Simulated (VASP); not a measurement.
# IrO2 (P4_2/mnm) in VASP: single point with PBE

Aim: the single point of IrO2 with PBE.

All numbers are computed with VASP 6.6.1; they aren't measurements. Logs are shortened: lines on timing, memory, paths and dates and some standing lists are left out, and cuts for length are marked.

### 1 The cell of the first run

Symmetry: P4_2/mnm, No. 136, tetragonal system. The conventional cell has a = 4.505 Å, b = 4.505 Å, c = 3.159 Å, α = 90.00°, β = 90.00°, γ = 90.00°. Ir (site symmetry mmm) has 6 O at 1.96 to 2.00 Å within 2.6 Å. O (site symmetry m2m) has 3 Ir at 1.96 to 2.00 Å and 1 O at 2.45 Å within 2.6 Å.

### 2 Single point, PBE

The input, INCAR:

```
PREC = Accurate ; ENCUT = 600
EDIFF = 1E-6 ; ISMEAR = -1
SIGMA = 0.15 ; LREAL = F
LASPH = T ; NELM = 120
ALGO = Normal ; ISIF = 2
LWAVE = F ; LCHARG = F
GGA = PE ; NBANDS = 30
GGA_COMPAT = F
```

The input, KPOINTS:

```
regular mesh
0
Gamma
  6 6 8
```

The input, POSCAR:

```
IrO2
1.0
    4.5051000000      0.0000000000      0.0000000000
    0.0000000000      4.5051000000      0.0000000000
    0.0000000000      0.0000000000      3.1586000000
Ir O
2 4
Direct
    0.0000000000      0.0000000000      0.0000000000
    0.5000000000      0.5000000000      0.5000000000
    0.3077000000      0.3077000000      0.0000000000
    0.1923000000      0.8077000000      0.5000000000
    0.6923000000      0.6923000000      0.0000000000
    0.8077000000      0.1923000000      0.5000000000
```

Potentials or basis: VASP PAW PBE potentials, release 64 (Ir, O).

Launch:

```
> cat potpaw_PBE.64/Ir/POTCAR potpaw_PBE.64/O/POTCAR > POTCAR
> mpirun -np 1 vasp_std > vasp.out
```

OUTCAR:

```text
PREC = Accurate
   ENCUT = 600
   EDIFF = 1E-6
   ISMEAR = -1
   LREAL = F
   LASPH = T
   NELM = 120
   ISIF = 2
   GGA = PE

 ion  position               nearest neighbor table
   1  0.000  0.000  0.000-   3 1.96   5 1.96   4 2.00   6 2.00   4 2.00   6 2.00
   2  0.500  0.500  0.500-   4 1.96   6 1.96   5 2.00   3 2.00   3 2.00   5 2.00
   3  0.308  0.308  0.000-   1 1.96   2 2.00   2 2.00
   4  0.192  0.808  0.500-   2 1.96   1 2.00   1 2.00
   5  0.692  0.692  0.000-   1 1.96   2 2.00   2 2.00
   6  0.808  0.192  0.500-   2 1.96   1 2.00   1 2.00

  LATTYP: Found a simple tetragonal cell.
 ALAT       =     4.5051000000
 C/A-ratio  =     0.7011165124

  Lattice vectors:

 A1 = (   4.5051000000,   0.0000000000,   0.0000000000)
 A2 = (   0.0000000000,   4.5051000000,   0.0000000000)
 A3 = (   0.0000000000,   0.0000000000,   3.1586000000)

Analysis of symmetry for initial positions (statically):
=====================================================================
 Subroutine PRICEL returns:
 Original cell was already a primitive cell.

 Routine SETGRP: Setting up the symmetry group for a
 simple tetragonal supercell.

 Subroutine GETGRP returns: Found 16 space group operations
 (whereof  8 operations were pure point group operations)
 out of a pool of 16 trial point group operations.

The static configuration has the point symmetry D_2h.
 The point group associated with its full space group is D_4h.

Analysis of symmetry for dynamics (positions and initial velocities):
=====================================================================
 Subroutine PRICEL returns:
 Original cell was already a primitive cell.

 Routine SETGRP: Setting up the symmetry group for a
 simple tetragonal supercell.

 Subroutine GETGRP returns: Found 16 space group operations
 (whereof  8 operations were pure point group operations)
 out of a pool of 16 trial point group operations.

The dynamic configuration has the point symmetry D_2h.
 The point group associated with its full space group is D_4h.

 Subroutine INISYM returns: Found 16 space group operations
 (whereof  8 operations are pure point group operations),
 and found     1 'primitive' translations

----------------------------------------------------------------------------------------

                                     Primitive cell

  volume of cell :      64.1067

[... 98 lines left out ...]
   EDIFFG = 0.1E-04   stopping-criterion for IOM
   NSW    =      0    number of steps for IOM
   IBRION =     -1    ionic relax: 0-MD 1-quasi-New 2-CG
   NFREE  =      0    steps in history (QN), initial steepest desc. (CG)
   ISIF   =      2    stress and relaxation
   ISYM   =      2    0-nonsym 1-usesym 2-fastsym
   POTIM  = 0.5000    time-step for ionic-motion
   TEBEG  =    0.0;   TEEND  =   0.0 temperature during run
   PSTRESS=    0.0 pullay stress
   NELECT =      42.0000    total number of electrons
   NUPDOWN=      -1.0000    fix difference up-down
   EMIN   =  10.00;   EMAX   =-10.00  energy-range for DOS
   EFERMI =   0.00;   METHOD = LEGACY
   ISMEAR =    -1;   SIGMA  =   0.15  broadening in eV -4-tet -1-fermi 0-gaus
   EFERMI_NEDOS =   21; number of points for ismear=-14 and -15
   IALGO  =     38    algorithm
   IMIX   =      4    mixing-type and parameters
     AMIX     =   0.40;   BMIX     =  1.00
     AMIX_MAG =   1.60;   BMIX_MAG =  1.00
  volume/ion in A,a.u.               =      10.68        72.10
  Fermi-wavevector in a.u.,A,eV,Ry     =   1.421860  2.686925 27.506696  2.021685
  Thomas-Fermi vector in A             =   2.542625
   LORBIT       =      0    0 simple, 1 ext, 2 COOP (PROOUT), +10 PAW based schemes
   GGA     = PE    functional components
   LHFCALC =     F    Hartree Fock is set to
   AEXX    =    0.0000 exact exchange contribution
   IVDW    =     0    specifies the selected vdW correction
   LEPSILON=     F    determine dielectric tensor
   LRPA    =     F    only Hartree local field effects (RPA)
 non-spin polarized calculation
  energy-cutoff  :      600.00
  volume of cell :       64.11
 maximum number of plane-waves:      2168
 NGX is ok and might be reduce to    36

 number of electron      41.9999996 magnetization

 Free energy of the ion-electron system (eV)
  ---------------------------------------------------
  ext. energy  EPLUGINS =         0.00000000
  ---------------------------------------------------
  free energy    TOTEN  =       -42.34172935 eV

  energy without entropy =      -42.13494533  energy(sigma->0) =      -42.23833734

 E-fermi :   6.1757     XC(G=0): -11.9970

 val. band max:        6.1599122444   @ k =   0.0000   0.0000   0.3750
 cond. band min:       6.1887904893   @ k =   0.3333   0.1667   0.5000
 fundamental gap:      0.0288782450
 Fermi energy:         6.1756957221

 k-point     1 :       0.0000    0.0000    0.0000
  band No.  band energies     occupation
      1     -15.0331      2.00000
      2     -13.8296      2.00000
      3     -12.7751      2.00000
      4     -12.7751      2.00000
      5      -3.6503      2.00000
      6      -3.4111      2.00000
[... 781 lines left out ...]
     29      17.1750      0.00000
     30      17.1750      0.00000

 [... further k-points ...]

------------------------ aborting loop because EDIFF is reached ----------------------------------------

  FORCE on cell =-STRESS in cart. coord.  units (eV):
  Direction    XX          YY          ZZ          XY          YZ          ZX
  --------------------------------------------------------------------------------------
  -------------------------------------------------------------------------------------
  Total        2.8010244      2.8010244      3.5919350      0.0000000      0.0000000      0.0000000
  in kB       70.0041790     70.0041790     89.7708947      0.0000000      0.0000000      0.0000000
  external PRESSURE =      76.5930842 kB  Pullay stress =       0.0000000 kB

 VOLUME and BASIS-vectors are now :
 -----------------------------------------------------------------------------
  energy-cutoff  :      600.00
  volume of cell :       64.11
      direct lattice vectors                 reciprocal lattice vectors
     4.505100000  0.000000000  0.000000000     0.221970655  0.000000000  0.000000000
     0.000000000  4.505100000  0.000000000     0.000000000  0.221970655  0.000000000
     0.000000000  0.000000000  3.158600000     0.000000000  0.000000000  0.316595960

 POSITION                                       TOTAL-FORCE (eV/Angst)
 -----------------------------------------------------------------------------------
      0.00000      0.00000      0.00000         0.000000      0.000000      0.000000
      2.25255      2.25255      1.57930         0.000000      0.000000      0.000000
      1.38622      1.38622      0.00000         0.064778      0.064778     -0.000000
      0.86633      3.63877      1.57930        -0.064778      0.064778      0.000000
      3.11888      3.11888      0.00000        -0.064778     -0.064778      0.000000
      3.63877      0.86633      1.57930         0.064778     -0.064778      0.000000
 -----------------------------------------------------------------------------------
    total drift:                                0.000000     -0.000000     -0.000000

  FREE ENERGIE OF THE ION-ELECTRON SYSTEM (eV)
  ---------------------------------------------------
  free  energy   TOTEN  =       -42.3417293487 eV

  energy  without entropy=      -42.1349453311  energy(sigma->0) =      -42.23833734
```

OSZICAR:

```text
N       E                     dE             d eps       ncg     rms          rms(c)
DAV:   1     0.476609570036E+03    0.47661E+03   -0.22823E+04  3000   0.156E+03
DAV:   2    -0.329634867767E+01   -0.47991E+03   -0.45458E+03  3048   0.420E+02
DAV:   3    -0.488737484994E+02   -0.45577E+02   -0.43653E+02  3674   0.142E+02
DAV:   4    -0.502609489950E+02   -0.13872E+01   -0.13799E+01  3600   0.263E+01
DAV:   5    -0.502895220814E+02   -0.28573E-01   -0.28554E-01  3656   0.355E+00    0.482E+01
DAV:   6    -0.430854742759E+02    0.72040E+01   -0.28831E+01  4606   0.531E+01    0.216E+01
DAV:   7    -0.424485210088E+02    0.63695E+00   -0.40047E+00  4574   0.258E+01    0.150E+01
DAV:   8    -0.423477418291E+02    0.10078E+00   -0.50979E-01  4508   0.777E+00    0.675E-01
DAV:   9    -0.423434530831E+02    0.42887E-02   -0.31078E-02  3300   0.120E+00    0.389E-01
DAV:  10    -0.423418337411E+02    0.16193E-02   -0.92944E-03  3594   0.934E-01    0.344E-01
DAV:  11    -0.423417233496E+02    0.11039E-03   -0.46259E-04  4510   0.214E-01    0.760E-02
DAV:  12    -0.423417292286E+02   -0.58790E-05   -0.58959E-05  3402   0.572E-02    0.857E-03
DAV:  13    -0.423417293487E+02   -0.12002E-06   -0.36419E-06  3472   0.181E-02
   1 F= -.42341729E+02 E0= -.42238337E+02  d E =-.206784E+00
```

It took 83 s on 1 thread of AMD EPYC 7R43 (Zen 3), shared host; peak memory 0.21 GiB.

Results:

| Quantity | Value |
| --- | --- |
| Free energy | -42.3417 eV |
| Pressure | 7.7 GPa |
| Largest force | 0.092 eV/Å |
| Band gap on the k mesh | zero (bands 21 and 22 overlap by 1.22 eV) |

Forces in eV/Å, atoms in the order of the input:
```
Ir   0.000  0.000  0.000
Ir   0.000  0.000  0.000
O    0.065  0.065  0.000
O   -0.065  0.065  0.000
O   -0.065 -0.065  0.000
O    0.065 -0.065  0.000
```

Stress tensor (GPa, compression positive):
```
7.00 0.00 0.00
0.00 7.00 0.00
0.00 0.00 8.98
```

Levels at points of the mesh, in eV from the Fermi level:
| k point | band 19 | band 20 | band 21 | band 22 | band 23 | band 24 |
| --- | --- | --- | --- | --- | --- | --- |
| (0.00, 0.00, 0.00) | -2.36 | -2.29 | -2.23 | 0.76 | 1.25 | 4.14 |
| (0.50, 0.00, 0.00) | -1.27 | -1.27 | -0.29 | -0.29 | 3.55 | 3.55 |
| (0.50, 0.50, 0.00) | -2.38 | -2.38 | 0.21 | 0.21 | 2.51 | 2.51 |
| (0.00, 0.00, 0.50) | -0.68 | -0.68 | 0.25 | 0.25 | 2.31 | 2.31 |
| (0.50, 0.00, 0.50) | -1.76 | -1.76 | 0.53 | 0.53 | 1.14 | 1.14 |
| (0.50, 0.50, 0.50) | -1.20 | -1.20 | -0.50 | -0.50 | 2.26 | 2.26 |

Caveat: the cell stands under pressure; spin-orbit coupling is left out, which moves the levels of the heavy elements.

The gap in the log of VASP goes by the Fermi energy; the results here count the filled bands.